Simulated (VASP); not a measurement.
Input of a VASP 6.6.1 run:

File INCAR:

```
ALGO = Normal
EDIFF = 1E-6
ENCUT = 600
GGA = PS
GGA_COMPAT = False
ISIF = 2
ISMEAR = -1
LASPH = True
LCHARG = False
LREAL = False
LWAVE = False
NBANDS = 14
NELM = 120
PREC = Accurate
SIGMA = 0.1
```

KPOINTS

```
k-points
0
Gamma
  14 14 14
```

The input POSCAR:

```
HfN
1.0
    2.2511088300      2.2511088300      0.0000000000
   -2.2511088300      2.2511088300      0.0000000000
    0.0000000000      2.2511088300      2.2511088300
Hf N
1 1
Direct
    0.0000000000      0.0000000000      0.0000000000
    0.5000000000      0.5000000000      0.0000000000
```

Potentials or basis: VASP PAW PBE potentials, release 64 (Hf_pv, N).

Command:

```bash
$ cat potpaw_PBE.64/Hf_pv/POTCAR potpaw_PBE.64/N/POTCAR > POTCAR
$ mpirun -np 1 vasp_std > vasp.out
```

(1) Predict the band gap on the k mesh.

(2) Predict the pressure.

Results:

(1) zero (an odd number of electrons rules out a gap without spin polarisation).

(2) -2.3 GPa.

Caveat: the PAW data sets were made with another functional, which shifts forces and pressure a little; spin-orbit coupling is left out, which moves the levels of the heavy elements; an odd number of electrons without spin polarisation forces a metal; a magnetic or distorted state may lie lower.

Time and hardware: the PBEsol single point behind this (2 atoms in its input) took 59 s of wall time on one MPI rank of Intel Xeon 8481C. The host was shared, so the time is rough.
